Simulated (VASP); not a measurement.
# ZrB2 (P6/mmm) in VASP: a series of runs

The runs below take ZrB2 through single point, with PBEsol.

Program: VASP 6.6.1. These are calculated values, not measurements. Logs are shortened: lines on timing, memory, paths and dates and some standing lists are left out, and cuts for length are marked.

## (1) The cell of the first run

Symmetry: P6/mmm, No. 191, hexagonal system. Conventional cell: a = 3.176 Å, b = 3.176 Å, c = 3.322 Å, α = 90.00°, β = 90.00°, γ = 120.00°. Zr (site symmetry 6/mmm) has 12 B at 2.47 Å and 8 Zr at 3.18 to 3.32 Å within 3.4 Å. Within 2.5 Å of B (site symmetry -6m2) lie 3 B at 1.83 Å and 6 Zr at 2.47 Å.

## (2) Single point, PBEsol (9.67 Å³/atom)

INCAR

```
SYSTEM = ZrB2
  ALGO = Normal
  EDIFF = 1E-6
  ENCUT = 520
  GGA = PS
  ISIF = 2
  ISMEAR = 0
  LASPH = .True.
  LCHARG = .False.
  LREAL = .False.
  LWAVE = .False.
  NBANDS = 16
  NELM = 80
  PREC = Accurate
  SIGMA = 0.15
```

KPOINTS

```
k-points
0
Gamma
  18 18 12
  0 0 0
```

POSCAR

```
ZrB2
1.0
    3.1757372971      0.0000000000      0.0000000000
   -1.5878686486      2.7502691750      0.0000000000
    0.0000000000      0.0000000000      3.3221387865
Zr B
1 2
Direct
    0.0000000000      0.0000000000      0.0000000000
    0.3333333333      0.6666666667      0.5000000000
    0.6666666667      0.3333333333      0.5000000000
```

Potentials or basis: VASP PAW PBE potentials, release 64 (Zr_sv, B).

Started as:

```console
$ cat potpaw_PBE.64/Zr_sv/POTCAR potpaw_PBE.64/B/POTCAR > POTCAR
$ mpirun -np 1 vasp_std > vasp.out
```

OUTCAR:

```text
SYSTEM = ZrB2
   EDIFF = 1E-6
   ENCUT = 520
   GGA = PS
   ISIF = 2
   ISMEAR = 0
   LASPH = .True.
   LREAL = .False.
   NELM = 80
   PREC = Accurate

 ion  position               nearest neighbor table
   1  0.000  0.000  0.000-   2 2.47   3 2.47   2 2.47   3 2.47   2 2.47   2 2.47   3 2.47   3 2.47
                             3 2.47   3 2.47   2 2.47   2 2.47
   2  0.333  0.667  0.500-   3 1.83   3 1.83   3 1.83   1 2.47   1 2.47   1 2.47   1 2.47   1 2.47
                             1 2.47
   3  0.667  0.333  0.500-   2 1.83   2 1.83   2 1.83   1 2.47   1 2.47   1 2.47   1 2.47   1 2.47
                             1 2.47

  LATTYP: Found a hexagonal cell.
 ALAT       =     3.1757372971
 C/A-ratio  =     1.0461000000

  Lattice vectors:

 A1 = (   3.1757372971,   0.0000000000,   0.0000000000)
 A2 = (  -1.5878686486,   2.7502691750,   0.0000000000)
 A3 = (   0.0000000000,   0.0000000000,   3.3221387865)

Analysis of symmetry for initial positions (statically):
=====================================================================
 Subroutine PRICEL returns:
 Original cell was already a primitive cell.

 Routine SETGRP: Setting up the symmetry group for a
 hexagonal supercell.

 Subroutine GETGRP returns: Found 24 space group operations
 (whereof 24 operations were pure point group operations)
 out of a pool of 24 trial point group operations.

The static configuration has the point symmetry D_6h.

Analysis of symmetry for dynamics (positions and initial velocities):
=====================================================================
 Subroutine PRICEL returns:
 Original cell was already a primitive cell.

 Routine SETGRP: Setting up the symmetry group for a
 hexagonal supercell.

 Subroutine GETGRP returns: Found 24 space group operations
 (whereof 24 operations were pure point group operations)
 out of a pool of 24 trial point group operations.

The dynamic configuration has the point symmetry D_6h.

 Subroutine INISYM returns: Found 24 space group operations
 (whereof 24 operations are pure point group operations),
 and found     1 'primitive' translations

----------------------------------------------------------------------------------------

                                     Primitive cell

  volume of cell :      29.0160

  direct lattice vectors                    reciprocal lattice vectors
     3.175737297  0.000000000  0.000000000     0.314887507  0.181800387  0.000000000
    -1.587868649  2.750269175  0.000000000     0.000000000  0.363600774  0.000000000
     0.000000000  0.000000000  3.322138787     0.000000000  0.000000000  0.301010904

  length of vectors
     3.175737297  3.175737297  3.322138787     0.363600774  0.363600774  0.301010904

  position of ions in fractional coordinates (direct lattice)
     0.000000000  0.000000000  0.000000000
     0.333333333  0.666666667  0.500000000
     0.666666667  0.333333333  0.500000000

  ion indices of the primitive-cell ions
   primitive index   ion index
                 1           1
                 2           2
                 3           3

----------------------------------------------------------------------------------------

 KPOINTS: k-points

Automatic generation of k-mesh.
 Grid dimensions read from file:
 generate k-points for:   18   18   12

 Generating k-lattice:

  Cartesian coordinates                     Fractional coordinates (reciprocal lattice)
     0.017493750  0.010100021  0.000000000     0.055555556  0.000000000  0.000000000
     0.000000000  0.020200043  0.000000000     0.000000000  0.055555556  0.000000000
     0.000000000  0.000000000  0.025084242     0.000000000  0.000000000  0.083333333

  Length of vectors
     0.020200043  0.020200043  0.025084242

  Shift w.r.t. Gamma in fractional coordinates (k-lattice)
     0.000000000  0.000000000  0.000000000

 Subroutine IBZKPT returns following result:
 ===========================================

 Found    259 irreducible k-points:

 Following reciprocal coordinates:
            Coordinates               Weight
  0.000000  0.000000  0.000000      1.000000
  0.055556 -0.000000  0.000000      6.000000
  0.111111 -0.000000  0.000000      6.000000
  0.166667 -0.000000  0.000000      6.000000
  0.222222  0.000000  0.000000      6.000000
  0.277778 -0.000000  0.000000      6.000000
[... 16 lines left out ...]
  0.333333  0.111111  0.000000     12.000000
  0.388889  0.111111  0.000000     12.000000
 [... further k-points ...]
   k-points           NKPTS =    259   k-points in BZ     NKDIM =    259   number of bands    NBANDS=     16
   number of dos      NEDOS =    301   number of ions     NIONS =      3
   total plane-waves  NPLWV =  16128
   dimension x,y,z NGX =    24 NGY =   24 NGZ =   28
   dimension x,y,z NGXF=    48 NGYF=   48 NGZF=   56
   ions per type =               1   2
   NGX,Y,Z   is equivalent  to a cutoff of  12.56, 12.56, 14.01 a.u.
   NGXF,Y,Z  is equivalent  to a cutoff of  25.13, 25.13, 28.02 a.u.
 SYSTEM =  ZrB2
   PREC   = accura    normal or accurate (medium, high low for compatibility)
   ISTART =      0    job   : 0-new  1-cont  2-samecut
   ICHARG =      2    charge: 1-file 2-atom 10-const
   ISPIN  =      1    spin polarized calculation?
   LNONCOLLINEAR =      F non collinear calculations
   LSORBIT =      F    spin-orbit coupling
   LASPH  =      T    aspherical Exc in radial PAW
   ENCUT  =  520.0 eV  38.22 Ry    6.18 a.u.   5.90  5.90  6.18*2*pi/ulx,y,z
   NELM   =     80;   NELMIN=  2; NELMDL= -5     # of ELM steps
   EDIFF  = 0.1E-05   stopping-criterion for ELM
   LREAL  =      F    real-space projection
   EDIFFG = 0.1E-04   stopping-criterion for IOM
   NSW    =      0    number of steps for IOM
   IBRION =     -1    ionic relax: 0-MD 1-quasi-New 2-CG
   NFREE  =      0    steps in history (QN), initial steepest desc. (CG)
   ISIF   =      2    stress and relaxation
   ISYM   =      2    0-nonsym 1-usesym 2-fastsym
   POTIM  = 0.5000    time-step for ionic-motion
   TEBEG  =    0.0;   TEEND  =   0.0 temperature during run
   PSTRESS=    0.0 pullay stress
   NELECT =      18.0000    total number of electrons
   NUPDOWN=      -1.0000    fix difference up-down
   EMIN   =  10.00;   EMAX   =-10.00  energy-range for DOS
   EFERMI =   0.00;   METHOD = LEGACY
   ISMEAR =     0;   SIGMA  =   0.15  broadening in eV -4-tet -1-fermi 0-gaus
   EFERMI_NEDOS =   21; number of points for ismear=-14 and -15
   IALGO  =     38    algorithm
   IMIX   =      4    mixing-type and parameters
     AMIX     =   0.40;   BMIX     =  1.00
     AMIX_MAG =   1.60;   BMIX_MAG =  1.00
  volume/ion in A,a.u.               =       9.67        65.27
  Fermi-wavevector in a.u.,A,eV,Ry     =   1.396218  2.638469 26.523523  1.949424
  Thomas-Fermi vector in A             =   2.519593
   LORBIT       =      0    0 simple, 1 ext, 2 COOP (PROOUT), +10 PAW based schemes
   GGA     = PS    functional components
   LHFCALC =     F    Hartree Fock is set to
   AEXX    =    0.0000 exact exchange contribution
   IVDW    =     0    specifies the selected vdW correction
   LEPSILON=     F    determine dielectric tensor
   LRPA    =     F    only Hartree local field effects (RPA)
 non-spin polarized calculation
 Gauss-broadening in eV      SIGMA  =   0.15
  energy-cutoff  :      520.00
  volume of cell :       29.02
 maximum number of plane-waves:       796
 NGX is ok and might be reduce to    24

 number of electron      18.0000000 magnetization

 Free energy of the ion-electron system (eV)
  ---------------------------------------------------
  ext. energy  EPLUGINS =         0.00000000
  ---------------------------------------------------
  free energy    TOTEN  =       -26.28438122 eV

  energy without entropy =      -26.28159223  energy(sigma->0) =      -26.28298673

 E-fermi :  11.0932     XC(G=0): -12.8195

 val. band max:       11.0745473309   @ k =   0.0556   0.0556   0.4167
 cond. band min:      11.1105306565   @ k =   0.0556   0.0556   0.5000
 fundamental gap:      0.0359833256
 Fermi energy:        11.0932100880

 k-point     1 :       0.0000    0.0000    0.0000
  band No.  band energies     occupation
      1     -37.1326      2.00000
      2     -15.3282      2.00000
      3     -14.8451      2.00000
      4     -14.8451      2.00000
      5      -1.7796      2.00000
      6       7.8956      2.00000
[... 8 lines left out ...]
     15      16.1453      0.00000
     16      16.1453      0.00000

 k-point     2 :       0.0556   -0.0000    0.0000
  band No.  band energies     occupation
      1     -37.1290      2.00000
      2     -15.3228      2.00000
      3     -14.8782      2.00000
      4     -14.8522      2.00000
      5      -1.7137      2.00000
      6       7.7208      2.00000
[... 8 lines left out ...]
     15      16.8365      0.00000
     16      16.9219      0.00000

 k-point     3 :       0.1111   -0.0000    0.0000
  band No.  band energies     occupation
      1     -37.1186      2.00000
      2     -15.3072      2.00000
      3     -14.9726      2.00000
      4     -14.8726      2.00000
      5      -1.5202      2.00000
      6       7.2568      2.00000
[... 8 lines left out ...]
     15      17.4379      0.00000
     16      17.8863      0.00000

 k-point     4 :       0.1667   -0.0000    0.0000
  band No.  band energies     occupation
      1     -37.1025      2.00000
      2     -15.2833      2.00000
      3     -15.1141      2.00000
      4     -14.9037      2.00000
      5      -1.2110      2.00000
      6       6.6229      2.00000
[... 8 lines left out ...]
     15      17.8555      0.00000
     16      18.0887      0.00000

 k-point     5 :       0.2222    0.0000    0.0000
  band No.  band energies     occupation
      1     -37.0828      2.00000
      2     -15.2829      2.00000
      3     -15.2538      2.00000
      4     -14.9416      2.00000
      5      -0.8025      2.00000
      6       5.9130      2.00000
[... 8 lines left out ...]
     15      18.3280      0.00000
     16      18.8408      0.00000

 k-point     6 :       0.2778   -0.0000    0.0000
  band No.  band energies     occupation
      1     -37.0616      2.00000
      2     -15.4573      2.00000
      3     -15.2222      2.00000
      4     -14.9815      2.00000
      5      -0.3125      2.00000
      6       5.1792      2.00000
[... 8 lines left out ...]
     15      19.0451      0.00000
     16      20.2206      0.00000
[... 267 lines left out ...]
 k-point    21 :       0.2222    0.1111    0.0000
  band No.  band energies     occupation
      1     -37.0552      2.00000
      2     -15.4743      2.00000
      3     -15.2125      2.00000
      4     -15.0327      2.00000
      5      -0.1446      2.00000
      6       5.1603      2.00000
[... 8 lines left out ...]
     15      18.7354      0.00000
     16      20.2196      0.00000

 k-point    22 :       0.2778    0.1111    0.0000
  band No.  band energies     occupation
      1     -37.0364      2.00000
      2     -15.6114      2.00000
      3     -15.1843      2.00000
      4     -15.0811      2.00000
      5       0.4075      2.00000
      6       4.4953      2.00000
[... 8 lines left out ...]
     15      19.5647      0.00000
     16      21.1954      0.00000

 k-point    23 :       0.3333    0.1111    0.0000
  band No.  band energies     occupation
      1     -37.0210      2.00000
      2     -15.7210      2.00000
      3     -15.1612      2.00000
      4     -15.1203      2.00000
      5       1.0091      2.00000
      6       3.8156      2.00000
[... 8 lines left out ...]
     15      20.5454      0.00000
     16      20.9026      0.00000

 k-point    24 :       0.3889    0.1111    0.0000
  band No.  band energies     occupation
      1     -37.0109      2.00000
      2     -15.7915      2.00000
      3     -15.1461      2.00000
      4     -15.1458      2.00000
      5       1.6314      2.00000
      6       3.1472      2.00000
[... 8 lines left out ...]
     15      20.2918      0.00000
     16      21.3344      0.00000

 [... further k-points ...]

------------------------ aborting loop because EDIFF is reached ----------------------------------------

  FORCE on cell =-STRESS in cart. coord.  units (eV):
  Direction    XX          YY          ZZ          XY          YZ          ZX
  --------------------------------------------------------------------------------------
  -------------------------------------------------------------------------------------
  Total        0.7261817      0.7261817      4.5629000     -0.0000000      0.0000000      0.0000000
  in kB       40.0975941     40.0975941    251.9497856     -0.0000000      0.0000000      0.0000000
  external PRESSURE =     110.7149913 kB  Pullay stress =       0.0000000 kB

 VOLUME and BASIS-vectors are now :
 -----------------------------------------------------------------------------
  energy-cutoff  :      520.00
  volume of cell :       29.02
      direct lattice vectors                 reciprocal lattice vectors
     3.175737297  0.000000000  0.000000000     0.314887507  0.181800387  0.000000000
    -1.587868649  2.750269175  0.000000000     0.000000000  0.363600774  0.000000000
     0.000000000  0.000000000  3.322138787     0.000000000  0.000000000  0.301010904

 POSITION                                       TOTAL-FORCE (eV/Angst)
 -----------------------------------------------------------------------------------
      0.00000      0.00000      0.00000        -0.000000      0.000000      0.000000
     -0.00000      1.83351      1.66107         0.000000     -0.000000      0.000000
      1.58787      0.91676      1.66107        -0.000000      0.000000     -0.000000
 -----------------------------------------------------------------------------------
    total drift:                               -0.000000      0.000000      0.000000

  FREE ENERGIE OF THE ION-ELECTRON SYSTEM (eV)
  ---------------------------------------------------
  free  energy   TOTEN  =       -26.2843812193 eV

  energy  without entropy=      -26.2815922310  energy(sigma->0) =      -26.28298673
```

Wall time 32 s (1 thread of Intel Xeon 6975P-C (Granite Rapids), shared host); peak memory 0.23 GiB.

Results:

| Property | Result |
| --- | --- |
| Free energy | -26.2844 eV |
| Pressure | 11.1 GPa |
| Band gap on the k mesh | zero (bands 9 and 10 overlap by 1.03 eV) |

Stress tensor (GPa, compression positive):
```
 4.01  0.00  0.00
 0.00  4.01  0.00
 0.00  0.00 25.19
```

Caveat: the stress differs along the axes, from 4 to 25 GPa; the PAW data sets were made with another functional, which shifts forces and pressure a little.

## (3) Single point, PBEsol (9.67 Å³/atom)

INCAR

```
SYSTEM = ZrB2
PREC = Accurate
ENCUT = 520
EDIFF = 1E-6
ISMEAR = 0
SIGMA = 0.15
LREAL = .False.
LASPH = .True.
NELM = 100
ALGO = Normal
ISIF = 2
LWAVE = .False.
LCHARG = .True.
GGA = PS
LELF = .True.
LVHAR = .True.
NBANDS = 16
```

KPOINTS

```
Automatic mesh
0
Gamma
  18 18 12
  0 0 0
```

POSCAR

```
ZrB2
1.0
    3.0498144220      0.0000000000      0.0000000000
   -1.5249072110      2.6412167663      0.0000000000
    0.0000000000      0.0000000000      3.6021358138
Zr B
1 2
Direct
    0.0000000000      0.0000000000      0.0000000000
    0.3333333333      0.6666666667      0.5000000000
    0.6666666667      0.3333333333      0.5000000000
```

Potentials or basis: VASP PAW PBE potentials, release 64 (Zr_sv, B).

Started as:

```console
$ cat potpaw_PBE.64/Zr_sv/POTCAR potpaw_PBE.64/B/POTCAR > POTCAR
$ mpirun -np 1 vasp_std > vasp.out
```

Wall time 34 s (1 thread of Intel Xeon 6975P-C (Granite Rapids), shared host); peak memory 0.23 GiB.

The run converged. Its results:

* Free energy: -26.2700 eV
* Pressure: 12.6 GPa
* Band gap on the k mesh: zero (bands 9 and 10 overlap by 1.56 eV)

Stress tensor (GPa, compression positive):
```
20.47  0.00  0.00
 0.00 20.47  0.00
 0.00  0.00 -3.24
```

Levels at points of the mesh, in eV from the Fermi level:
```csv
k point,band 5,band 6,band 7,band 8,band 9,band 10,band 11,band 12,band 13,band 14
"(0.00, 0.00, 0.00)",-13.05,-2.93,-2.74,-2.32,-2.32,3.72,3.72,4.01,4.01,5.82
"(0.50, 0.00, 0.00)",-9.16,-8.46,-4.45,-2.99,-2.88,2.21,2.41,5.42,5.76,6.77
"(0.00, 0.00, 0.50)",-10.97,-7.16,-0.68,-0.68,0.82,0.82,0.91,0.91,0.96,5.83
"(0.50, 0.00, 0.50)",-10.11,-7.20,-4.52,-4.32,-1.76,3.32,4.66,5.96,6.03,6.63
```

Caveat: the stress differs along the axes, from -3 to 20 GPa; the PAW data sets were made with another functional, which shifts forces and pressure a little.

## (4) Single point, PBEsol (9.67 Å³/atom)

INCAR

```
SYSTEM = ZrB2
PREC = Accurate
ENCUT = 520
EDIFF = 1E-7
ISMEAR = 0
SIGMA = 0.15
LREAL = .False.
LASPH = .True.
NELM = 80
ALGO = Normal
ISIF = 2
LWAVE = .False.
LCHARG = .False.
GGA = PS
NBANDS = 16
```

KPOINTS is that of step 3.

POSCAR

```
ZrB2
1.0
    2.9289737987      0.0000000000      0.0000000000
   -1.4644868994      2.5365657167      0.0000000000
    0.0000000000      0.0000000000      3.9054936632
Zr B
1 2
Direct
    0.0000000000      0.0000000000      0.0000000000
    0.3333333333      0.6666666667      0.5000000000
    0.6666666667      0.3333333333      0.5000000000
```

Started as:

```console
$ cat potpaw_PBE.64/Zr_sv/POTCAR potpaw_PBE.64/B/POTCAR > POTCAR
$ mpirun -np 1 vasp_std > vasp.out
```

Wall time 41 s (1 thread of Intel Xeon 6975P-C (Granite Rapids), shared host); peak memory 0.24 GiB.

Results (log left out):

```
Free energy            : -25.6041 eV
Pressure               : 17.1 GPa
Band gap on the k mesh : zero (bands 9 and 10 overlap by 0.93 eV)
```

Stress tensor (GPa, compression positive):
```
 39.21   0.00   0.00
  0.00  39.21   0.00
  0.00   0.00 -27.14
```

Levels at points of the mesh, in eV from the Fermi level:
```
           k point  band 6  band 7  band 8  band 9  band 10  band 11  band 12  band 13
(0.00, 0.00, 0.00)   -3.17   -2.91   -0.97   -0.97     3.57     3.57     4.44     4.44
(0.50, 0.00, 0.00)   -7.95   -4.50   -2.63   -2.21     2.47     2.92     5.75     6.99
(0.00, 0.00, 0.50)   -6.84   -0.40    0.44    0.44     1.22     1.22     2.61     2.61
(0.50, 0.00, 0.50)   -7.06   -3.89   -3.35   -1.22     2.43     4.41     5.89     6.21
```

Caveat: the stress differs along the axes, from -27 to 39 GPa; the PAW data sets were made with another functional, which shifts forces and pressure a little.

## (5) The runs side by side

| cell | gap on the mesh (eV) | pressure (GPa) |
| --- | --- | --- |
| a = 3.176, b = 3.176, c = 3.322 Å, angles 90.0, 90.0, 120.0°, 3 atoms | none | 11.1 |
| a = 3.050, b = 3.050, c = 3.602 Å, angles 90.0, 90.0, 120.0°, 3 atoms | none | 12.6 |
| a = 2.929, b = 2.929, c = 3.905 Å, angles 90.0, 90.0, 120.0°, 3 atoms | none | 17.1 |

Alike in all rows: task single point; level PBEsol; potentials or basis VASP PAW PBE potentials, release 64 (Zr_sv, B); no spin polarisation; k mesh 18 × 18 × 12; cutoff (eV) 520; smearing gaussian 0.15 eV.

Caveats: the PAW data sets were made with another functional, which shifts forces and pressure a little; the stress differs along the axes, from 4 to 25 GPa (at least some runs); the stress differs along the axes, from -3 to 20 GPa (at least some runs); the stress differs along the axes, from -27 to 39 GPa (at least some runs).

Absolute energies hang on the potentials; compare differences alone.

The gap in the log of VASP goes by the Fermi energy; the results here count the filled bands.